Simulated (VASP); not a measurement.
Te: single point with RPBE

The system is Te.

```xyz
3
Lattice="6.5062 0.0000 0.0000 -3.2531 5.6345 0.0000 0.0000 0.0000 5.7596" Properties=species:S:1:pos:R:3 pbc="T T T"
Te    1.1508    0.0000    1.9199
Te   -0.5754    0.9966    3.8397
Te    2.6777    4.6379    0.0000
```

```json
{
 "Program": "VASP 6.6.1",
 "Task": "single point",
 "Functional": "RPBE",
 "Potentials or basis": "VASP PAW PBE potentials, release 64 (Te)",
 "Cutoff": "500 eV",
 "k mesh": "7 × 7 × 4",
 "Occupations": "fermi-dirac, width 0.1 eV",
 "Spin": "no spin polarisation",
 "Dipole correction": "no",
 "Further INCAR settings": "ALGO = Normal; EDIFF = 1e-06; NBANDS = 16"
}
```

* Pressure: 0.0 GPa
* Largest force: 0.013 eV/Å
* Band gap on the k mesh: 1.55 eV (least direct gap 1.58 eV)

Forces in eV/Å, atoms in the order of the input:
```
Te   0.013  0.000  0.000
Te  -0.006  0.011  0.000
Te  -0.006 -0.011  0.000
```

Levels at points of the mesh, in eV from the valence-band top:
| k point | band 5 | band 6 | band 7 | band 8 | band 9 | band 10 | band 11 | band 12 | band 13 | band 14 |
| --- | --- | --- | --- | --- | --- | --- | --- | --- | --- | --- |
| (0.00, 0.00, 0.00) | -2.90 | -1.98 | -1.19 | -1.19 | -0.05 | 2.34 | 2.34 | 2.70 | 4.50 | 6.22 |
| (0.00, 0.00, 0.50) | -2.56 | -2.56 | -0.31 | -0.31 | -0.16 | 1.65 | 2.04 | 2.04 | 6.03 | 6.52 |

It took 84 s on 1 thread of Intel(R) Xeon(R) Processor (Emerald Rapids) (shared host), peak memory 0.32 GiB.

Caveat: the PAW data sets were made with another functional, which shifts forces and pressure a little; spin-orbit coupling is left out, which moves the levels of the heavy elements; this functional lacks dispersion, which binds layers or chains, so the pressure and a relaxed spacing across them are unreliable. A k mesh can miss the band edges.
